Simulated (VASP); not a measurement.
Here is a VASP 6.6.1 calculation.

File INCAR:

```
SYSTEM = Si4Hg
  PREC = Accurate
  ENCUT = 500
  EDIFF = 1E-6
  ISMEAR = 0
  SIGMA = 0.1
  LREAL = .False.
  LASPH = .True.
  NELM = 120
  ALGO = Normal
  ISIF = 2
  LWAVE = .False.
  LCHARG = .False.
  GGA = PE
  NBANDS = 22
  GGA_COMPAT = .False.
```

KPOINTS

```
regular mesh
0
Gamma
  10 10 10
  0 0 0
```

The input POSCAR:

```
Si4Hg
1.0
   -3.0271395568      3.0271395568      3.0271395568
    3.0271395568     -3.0271395568      3.0271395568
    3.0271395568      3.0271395568     -3.0271395568
Si Hg
4 1
Direct
    0.5000000000      0.5000000000      0.5000000000
    0.0000000000      0.0000000000      0.5000000000
    0.0000000000      0.5000000000      0.0000000000
    0.5000000000      0.0000000000      0.0000000000
    0.0000000000      0.0000000000      0.0000000000
```

Potentials or basis: VASP PAW PBE potentials, release 64 (Si, Hg).

Launch:

```console
$ cat potpaw_PBE.64/Si/POTCAR potpaw_PBE.64/Hg/POTCAR > POTCAR
$ mpirun -np 1 vasp_std > vasp.out
```

(1) Predict the band gap on the k mesh.

(2) What does it give for the pressure?

## Answers

(1) zero (bands 14 and 15 overlap by 2.72 eV).

(2) 0.2 GPa.

Caveat: spin-orbit coupling is left out, which moves the levels of the heavy elements.

Timing: the PBE single point behind this (5 atoms in its input) took 79 s (wall time) on one MPI rank of Intel Xeon 8481C. The host was shared with other jobs, which can slow a run.
